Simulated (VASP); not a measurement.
Wanted: the native input for a VASP 6.6.1 run.

```
Task                   : single point
Functional             : PBEsol
Potentials or basis    : VASP PAW PBE potentials, release 64 (Sr_sv, Fe, Ti_sv, O)
Cutoff                 : 520 eV
k mesh                 : 3 × 3 × 2
Occupations            : gaussian, width 0.05 eV
Spin                   : no spin polarisation
Hubbard terms          : Fe d U = 4.0 eV
Dipole correction      : no
Further INCAR settings : LREAL = Auto; ALGO = Normal; EDIFF = 1e-07; NBANDS = 94
```

The structure of Sr4Ti3FeO12 lies in POSCAR:

```
Sr4Ti3FeO12
1.0
    3.9033639000      3.9033639000      0.0000000000
   -3.9033639000      3.9033639000      0.0000000000
    0.0000000000      0.0000000000      7.8067278000
Sr Fe Ti O
4 1 3 12
Direct
    0.5000000000      0.0000000000      0.2481632609
    0.5000000000      0.0000000000      0.7518367391
    0.0000000000      0.5000000000      0.2481632609
    0.0000000000      0.5000000000      0.7518367391
    0.0000000000      1.0000000000      1.0000000000
    0.0000000000      1.0000000000      0.5000000000
    0.5000000000      0.5000000000      1.0000000000
    0.5000000000      0.5000000000      0.5000000000
    0.0000000000      1.0000000000      0.2505346730
    0.0000000000      1.0000000000      0.7494653270
    0.5000000000      0.5000000000      0.2498405822
    0.5000000000      0.5000000000      0.7501594178
    0.2502656258      0.7497343742      1.0000000000
    0.2502331082      0.7497668918      0.5000000000
    0.7497343742      0.2502656258      1.0000000000
    0.7497668918      0.2502331082      0.5000000000
    0.2502656258      0.2502656258      1.0000000000
    0.2502331082      0.2502331082      0.5000000000
    0.7497343742      0.7497343742      1.0000000000
    0.7497668918      0.7497668918      0.5000000000
```

One way to write it, as run:

INCAR

```
SYSTEM = Sr4Ti3FeO12
PREC = Accurate ; ENCUT = 520
EDIFF = 1E-7 ; ISMEAR = 0
SIGMA = 0.05 ; LREAL = Auto
LASPH = .TRUE. ; NELM = 150
ALGO = Normal ; ISIF = 2
LWAVE = .FALSE. ; LCHARG = .FALSE.
LMAXMIX = 4 ; LDAU = .TRUE.
LDAUTYPE = 2 ; LDAUL = -1 2 -1 -1
LDAUU = 0 4 0 0 ; LDAUJ = 0 0 0 0
LDAUPRINT = 1 ; GGA = PS
NBANDS = 94
```

KPOINTS

```
Automatic mesh
0
G
  3 3 2
  0 0 0
```

Potentials or basis: VASP PAW PBE potentials, release 64 (Sr_sv, Fe, Ti_sv, O).

Command:

```sh
$ cat potpaw_PBE.64/Sr_sv/POTCAR potpaw_PBE.64/Fe/POTCAR potpaw_PBE.64/Ti_sv/POTCAR potpaw_PBE.64/O/POTCAR > POTCAR
$ mpirun -np 1 vasp_std > vasp.out
```

It gave:

```json
{"Pressure": "-5.2 GPa", "Largest force": "0.661 eV/Å", "Band gap on the k mesh": "zero (band 78 reaches 3.72 eV, above the bottom of band 79 at 3.59 eV)"}
```

Caveat: the k points lie up to 0.40 Å⁻¹ apart; the PAW data sets were made with another functional, which shifts forces and pressure a little; the run has no spin polarisation; U without spin polarisation on a metal has little footing.

Run time: 11 min on 1 thread of AMD EPYC 7R13, on a shared host, peak memory 0.34 GiB.
